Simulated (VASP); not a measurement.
# HfO2 (P1) in VASP: notebook, part 2 of 3

VASP 6.6.1.

### Step 4. Single point, PBE

This run uses another cell than the first one, of 12.42 Å³/atom.

INCAR reads:

```
ALGO = Normal
EDIFF = 1E-6
ENCUT = 520
GGA = PE
GGA_COMPAT = False
ISIF = 2
ISMEAR = 0
LASPH = True
LCHARG = True
LELF = True
LREAL = False
LVHAR = True
LWAVE = False
NBANDS = 106
NELM = 120
PREC = Accurate
SIGMA = 0.05
```

KPOINTS reads:

```
k-points
0
Gamma
  2 2 2
```

POSCAR reads:

```
HfO2
1.0
    0.0000000000      5.3024080000      5.3024080000
    5.3024080000      0.0000000000      5.3024080000
    5.3024080000      5.3024080000      0.0000000000
Hf O
8 16
Direct
   -0.0809813202      0.0672307751     -0.0344385042
   -0.0892729303     -0.0112033061      0.5388950643
   -0.0798395748      0.5691387762     -0.0018947995
   -0.1482706536      0.4898597958      0.5686125059
    0.3975576757      0.0717841781      0.0353569548
    0.4137852085      0.0523428224      0.5213465278
    0.3931589195      0.5540939136      0.0351338486
    0.4454371486      0.5240593519      0.4737778572
    0.0580873822      0.0579746032      0.1934871854
    0.0594203615      0.1639490963      0.5674406798
   -0.0795109505      0.7634558676      0.1782411878
    0.1526348972      0.6739133428      0.6914983721
    0.5959784687      0.1998116705      0.1398306204
    0.5705717101      0.1868673629      0.6032165009
    0.5616158734      0.6407378497      0.1347692407
    0.5875846408      0.4162021293      0.7310858576
    0.2415584580      0.4217762005      0.4553539637
    0.2309577083      0.3615246130      1.0281913425
    0.3783203782      0.9024816649      0.3477406869
    0.2877654832      0.9029044917      0.8459473507
    0.7556387588      0.4902917693      0.3585900972
    0.9284353448      0.3887743078      0.8622014753
    0.7445881192      0.7768636438      0.5726036171
    0.7357480790      0.9084860124      0.8827197945
```

Potentials or basis: VASP PAW PBE potentials, release 64 (Hf_pv, O).

The run is started by

```sh
$ cat potpaw_PBE.64/Hf_pv/POTCAR potpaw_PBE.64/O/POTCAR > POTCAR
$ mpirun -np 1 vasp_std > vasp.out
```

OUTCAR:

```text
EDIFF = 1E-6
   ENCUT = 520
   GGA = PE
   ISIF = 2
   ISMEAR = 0
   LASPH = True
   LREAL = False
   NELM = 120
   PREC = Accurate

 ion  position               nearest neighbor table
   1  0.919  0.067  0.966-  11 2.02  13 2.07  22 2.16  20 2.28   9 2.37  10 2.45  24 2.63   4 3.10
                             6 3.53   2 3.56   3 3.62   5 3.66   7 3.73   7 3.82
   2  0.911  0.989  0.539-   9 2.14  24 2.14  14 2.15  10 2.24  12 2.29  23 2.32  19 2.90   3 3.31
                             1 3.56   6 3.58   4 3.67   5 3.76   8 3.77   8 3.78   5 3.83   4 3.87
   3  0.920  0.569  0.998-  22 2.03  18 2.11  12 2.12  24 2.15  15 2.22  21 2.23  11 2.43   2 3.31
                             8 3.58   1 3.62   7 3.64   5 3.66   4 3.81   5 3.85   4 3.86
   4  0.852  0.490  0.569-  23 1.89  16 1.93  21 2.03  10 2.14  22 2.22  17 2.45  11 2.57   1 3.10
                             8 3.33   7 3.51   2 3.67   3 3.81   6 3.81   6 3.81   3 3.86   2 3.87
   5  0.398  0.072  0.035-  18 1.88  19 2.00  24 2.15   9 2.24  14 2.65  15 2.65  13 2.66  20 2.88
                            16 2.91   7 3.60   6 3.63   1 3.66   3 3.66   8 3.74   2 3.76   2 3.83
   6  0.414  0.052  0.521-  20 2.03  10 2.24  19 2.27  17 2.30  14 2.30  23 2.37  13 2.39   8 3.49
                             1 3.53   2 3.58   5 3.63   7 3.71   7 3.80   4 3.81   4 3.81   5 3.87
   7  0.393  0.554  0.035-  20 2.20  15 2.20  13 2.25  18 2.34  16 2.43  17 2.57  11 2.91   8 3.39
                             4 3.51   5 3.60   3 3.64   6 3.71   1 3.73   6 3.80   1 3.82
   8  0.445  0.524  0.474-  21 1.96  14 2.07  15 2.08  17 2.11  12 2.13  16 2.27  19 2.36   4 3.33
                             7 3.39   6 3.49   3 3.58   5 3.74   2 3.77   2 3.78   5 3.85
   9  0.058  0.058  0.193-   2 2.14   5 2.24   1 2.37
  10  0.059  0.164  0.567-   4 2.14   2 2.24   6 2.24   1 2.45
  11  0.920  0.763  0.178-   1 2.02   3 2.43   4 2.57   7 2.91
  12  0.153  0.674  0.691-   3 2.12   8 2.13   2 2.29
  13  0.596  0.200  0.140-   1 2.07   7 2.25   6 2.39   5 2.66
  14  0.571  0.187  0.603-   8 2.07   2 2.15   6 2.30   5 2.65
  15  0.562  0.641  0.135-   8 2.08   7 2.20   3 2.22   5 2.65
  16  0.588  0.416  0.731-   4 1.93   8 2.27   7 2.43   5 2.91
  17  0.242  0.422  0.455-   8 2.11   6 2.30   4 2.45   7 2.57
  18  0.231  0.362  0.028-   5 1.88   3 2.11   7 2.34
  19  0.378  0.902  0.348-   5 2.00   6 2.27   8 2.36   2 2.90
  20  0.288  0.903  0.846-   6 2.03   7 2.20   1 2.28   5 2.88
  21  0.756  0.490  0.359-   8 1.96   4 2.03   3 2.23
  22  0.928  0.389  0.862-   3 2.03   1 2.16   4 2.22
  23  0.745  0.777  0.573-   4 1.89   2 2.32   6 2.37
  24  0.736  0.908  0.883-   2 2.14   3 2.15   5 2.15   1 2.63

  LATTYP: Found a face centered cubic cell.
 ALAT       =    10.6048160000

  Lattice vectors:

 A1 = (   0.0000000000,   5.3024080000,   5.3024080000)
 A2 = (   5.3024080000,   0.0000000000,   5.3024080000)
 A3 = (   5.3024080000,   5.3024080000,   0.0000000000)

Analysis of symmetry for initial positions (statically):
=====================================================================
 Subroutine PRICEL returns:
 Original cell was already a primitive cell.

 Routine SETGRP: Setting up the symmetry group for a
 face centered cubic supercell.

 Subroutine GETGRP returns: Found  1 space group operations
 (whereof  1 operations were pure point group operations)
 out of a pool of 48 trial point group operations.

The static configuration has the point symmetry C_1 .

Analysis of symmetry for dynamics (positions and initial velocities):
=====================================================================
 Subroutine PRICEL returns:
 Original cell was already a primitive cell.

 Routine SETGRP: Setting up the symmetry group for a
[... 118 lines left out ...]
   dimension x,y,z NGX =    56 NGY =   56 NGZ =   56
   dimension x,y,z NGXF=   112 NGYF=  112 NGZF=  112
   ions per type =               8  16
   NGX,Y,Z   is equivalent  to a cutoff of  12.42, 12.42, 12.42 a.u.
   NGXF,Y,Z  is equivalent  to a cutoff of  24.83, 24.83, 24.83 a.u.
 SYSTEM =  unknown system
   PREC   = accura    normal or accurate (medium, high low for compatibility)
   ISTART =      0    job   : 0-new  1-cont  2-samecut
   ICHARG =      2    charge: 1-file 2-atom 10-const
   ISPIN  =      1    spin polarized calculation?
   LNONCOLLINEAR =      F non collinear calculations
   LSORBIT =      F    spin-orbit coupling
   LASPH  =      T    aspherical Exc in radial PAW
   ENCUT  =  520.0 eV  38.22 Ry    6.18 a.u.  13.94 13.94 13.94*2*pi/ulx,y,z
   NELM   =    120;   NELMIN=  2; NELMDL= -5     # of ELM steps
   EDIFF  = 0.1E-05   stopping-criterion for ELM
   LREAL  =      F    real-space projection
   EDIFFG = 0.1E-04   stopping-criterion for IOM
   NSW    =      0    number of steps for IOM
   IBRION =     -1    ionic relax: 0-MD 1-quasi-New 2-CG
   NFREE  =      0    steps in history (QN), initial steepest desc. (CG)
   ISIF   =      2    stress and relaxation
   ISYM   =      2    0-nonsym 1-usesym 2-fastsym
   POTIM  = 0.5000    time-step for ionic-motion
   TEBEG  =    0.0;   TEEND  =   0.0 temperature during run
   PSTRESS=    0.0 pullay stress
   NELECT =     176.0000    total number of electrons
   NUPDOWN=      -1.0000    fix difference up-down
   EMIN   =  10.00;   EMAX   =-10.00  energy-range for DOS
   EFERMI =   0.00;   METHOD = LEGACY
   ISMEAR =     0;   SIGMA  =   0.05  broadening in eV -4-tet -1-fermi 0-gaus
   EFERMI_NEDOS =   21; number of points for ismear=-14 and -15
   IALGO  =     38    algorithm
   IMIX   =      4    mixing-type and parameters
     AMIX     =   0.40;   BMIX     =  1.00
     AMIX_MAG =   1.60;   BMIX_MAG =  1.00
  volume/ion in A,a.u.               =      12.42        83.84
  Fermi-wavevector in a.u.,A,eV,Ry     =   1.373291  2.595144 25.659611  1.885928
  Thomas-Fermi vector in A             =   2.498821
   LORBIT       =      0    0 simple, 1 ext, 2 COOP (PROOUT), +10 PAW based schemes
   GGA     = PE    functional components
   LHFCALC =     F    Hartree Fock is set to
   AEXX    =    0.0000 exact exchange contribution
   IVDW    =     0    specifies the selected vdW correction
   LEPSILON=     F    determine dielectric tensor
   LRPA    =     F    only Hartree local field effects (RPA)
 non-spin polarized calculation
 Gauss-broadening in eV      SIGMA  =   0.05
  energy-cutoff  :      520.00
  volume of cell :      298.16
 maximum number of plane-waves:      8050
 NGX is ok and might be reduce to    56
   NGX = 27   NGY = 27   NGZ = 27

 number of electron     176.0000000 magnetization

 Free energy of the ion-electron system (eV)
  ---------------------------------------------------
  ext. energy  EPLUGINS =         0.00000000
  ---------------------------------------------------
  free energy    TOTEN  =      -233.69046892 eV

  energy without entropy =     -233.69046892  energy(sigma->0) =     -233.69046892

 E-fermi :   3.4823     XC(G=0): -11.1130

 val. band max:        3.2294947622   @ k =   0.5000   0.0000   0.5000
 cond. band min:       5.8908027237   @ k =   0.0000   0.0000   0.0000
 fundamental gap:      2.6613079615
 Fermi energy:         3.4822555838

 k-point     1 :       0.0000    0.0000    0.0000
  band No.  band energies     occupation
      1     -28.4652      2.00000
      2     -28.3409      2.00000
      3     -28.2607      2.00000
      4     -27.6828      2.00000
      5     -27.5882      2.00000
      6     -27.5380      2.00000
[... 813 lines left out ...]
     99       7.6797      0.00000
    100       7.8331      0.00000
 [bands above 100 left out]

------------------------ aborting loop because EDIFF is reached ----------------------------------------

  FORCE on cell =-STRESS in cart. coord.  units (eV):
  Direction    XX          YY          ZZ          XY          YZ          ZX
  --------------------------------------------------------------------------------------
  -------------------------------------------------------------------------------------
  Total      -23.7500314    -17.5545884    -11.1019373      0.1535898     -7.7410912      1.1783162
  in kB     -127.6219418    -94.3304294    -59.6567966      0.8253221    -41.5971280      6.3317388
  external PRESSURE =     -93.8697226 kB  Pullay stress =       0.0000000 kB

 VOLUME and BASIS-vectors are now :
 -----------------------------------------------------------------------------
  energy-cutoff  :      520.00
  volume of cell :      298.16
      direct lattice vectors                 reciprocal lattice vectors
     0.000000000  5.302408000  5.302408000    -0.094296780  0.094296780  0.094296780
     5.302408000  0.000000000  5.302408000     0.094296780 -0.094296780  0.094296780
     5.302408000  5.302408000  0.000000000     0.094296780  0.094296780 -0.094296780

 POSITION                                       TOTAL-FORCE (eV/Angst)
 -----------------------------------------------------------------------------------
      5.47629      9.99281      5.22950         0.290222      2.155136     -1.022140
      8.10045      7.68649     10.07205        -0.601962      0.219874      0.449612
      8.31017     10.17143      7.89687         1.646684      0.090642     -0.465598
      5.61245      7.53123      7.11365        -2.776896     -0.307253      3.164373
      0.56811      2.29549      2.48864        -1.624415      1.783299     -2.095459
      3.04194      4.95845      2.47160        -0.213386     -1.467936      0.827810
[... 16 lines left out ...]
      7.15543      6.98429      8.06736         3.538698     -1.525165      1.936816
      9.49770      8.58178      8.71840         0.023213      0.965987      2.011394
 -----------------------------------------------------------------------------------
    total drift:                               -0.000031      0.001431     -0.000186

  FREE ENERGIE OF THE ION-ELECTRON SYSTEM (eV)
  ---------------------------------------------------
  free  energy   TOTEN  =      -233.6904689169 eV

  energy  without entropy=     -233.6904689169  energy(sigma->0) =     -233.69046892
```

Run time: 13 min. Hardware: 1 thread of Oxide Virtual Turin-like, shared host; peak memory 0.48 GiB.

What came out:

| Item | Value |
| --- | --- |
| Free energy | -233.6905 eV |
| Pressure | -9.4 GPa |
| Largest force | 5.099 eV/Å |
| Band gap on the k mesh | 2.66 eV (least direct gap 2.77 eV) |

Forces on the atoms (eV/Å):
```
Hf   0.290  2.155 -1.022
Hf  -0.602  0.220  0.450
Hf   1.647  0.091 -0.466
Hf  -2.777 -0.307  3.164
Hf  -1.624  1.783 -2.095
Hf  -0.213 -1.468  0.828
Hf  -0.347  0.651 -0.769
Hf   1.836 -0.257 -0.345
O   -0.068  0.020 -1.080
O    0.320  1.014 -2.403
O   -1.838  0.630  2.259
O    1.205 -2.009 -0.303
O    0.925 -0.226 -0.417
O   -1.970 -1.085 -1.526
O   -2.078 -3.564 -2.996
O    3.858  0.968 -0.808
O   -2.172 -0.840  1.089
O    3.160 -0.073  1.319
O    0.863  1.163  1.321
O   -0.477  0.890 -0.245
O   -2.757  1.412  1.454
O   -0.743 -0.608 -1.356
O    3.539 -1.525  1.937
O    0.023  0.966  2.011
```

Stress tensor (GPa, compression positive):
```
-12.76   0.08   0.63
  0.08  -9.43  -4.16
  0.63  -4.16  -5.97
```

Levels at points of the mesh, in eV from the valence-band top:
| k point | band 86 | band 87 | band 88 | band 89 | band 90 | band 91 |
| --- | --- | --- | --- | --- | --- | --- |
| (0.00, 0.00, 0.00) | -0.64 | -0.44 | -0.10 | 2.66 | 3.11 | 3.26 |
| (0.50, 0.00, 0.00) | -0.68 | -0.56 | -0.17 | 2.87 | 3.20 | 3.32 |
| (0.00, 0.50, 0.00) | -0.49 | -0.40 | -0.18 | 2.70 | 3.27 | 3.33 |
| (0.00, 0.00, 0.50) | -0.70 | -0.56 | -0.16 | 2.83 | 3.06 | 3.23 |
| (0.50, 0.50, 0.50) | -0.61 | -0.52 | -0.21 | 2.77 | 3.22 | 3.31 |
| (0.50, 0.50, 0.00) | -0.49 | -0.46 | -0.11 | 2.84 | 3.14 | 3.22 |
| (0.00, 0.50, 0.50) | -0.58 | -0.50 | -0.20 | 2.88 | 3.22 | 3.35 |
| (0.50, 0.00, 0.50) | -0.61 | -0.42 | 0.00 | 2.77 | 3.16 | 3.27 |

Caveat: the k points lie up to 0.51 Å⁻¹ apart; spin-orbit coupling is left out, which moves the levels of the heavy elements; forces of over 1 eV/Å act on the atoms, so gaps and moduli don't describe the material at rest. A k mesh can miss the band edges.

(Continued in part 3 of 3.)
